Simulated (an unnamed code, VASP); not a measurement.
# One calculation of BP, two programs

```
B P
1.0
     3.21425    0.00000    0.00000
    -1.60713    2.78362    0.00000
     0.00000    0.00000   28.00000
B P
1 1
Direct
  0.33333 0.66667 0.50000
  0.66667 0.33333 0.50000
```

Alike in both runs: functional PBE; k mesh 12 × 12 × 1; occupations gaussian, width 0.02 eV; no spin polarisation.

The unnamed code relaxed the structure, and its values are those at the end. VASP's run is a single point on that final structure, the one shown.

```csv
,VASP,unnamed code
version,VASP 6.6.1,unnamed code
potentials or method,"VASP PAW PBE potentials, release 64 (B, P), cutoff 420 eV","scalar-relativistic, plane waves, PAW"
valence electrons in the cell,8,8
```

VASP gave:

```
gap on the k mesh at the Fermi level (eV) : 0.91
least direct gap on the mesh (eV)         : 0.91
```

Q: Estimate the unnamed code's values.

A: gap on the k mesh at the Fermi level (eV): 0.90; least direct gap on the mesh (eV): 0.90.

The unnamed code's warnings: structure snapped to symmetry.

Time and hardware:

|  | unnamed code | VASP |
| --- | --- | --- |
| wall time | 12 s | not given |
| run on | 1 thread | 1 core |
| processor | AMD EPYC 7R43 (Zen 3) | Intel Xeon Platinum 8488C (Sapphire Rapids) |
| launch command | `dft run input.yaml --threads 1 --pin off --max-ram 3072MiB --backend cpu --events-out ev --progress --plain --runs-dir out` | `mpirun -np 1 vasp_std > vasp.out` |

Each run was timed once on a shared host, so it is rough. The unnamed code's time covers its whole relaxation, of 3 steps. The unnamed code was a development build.
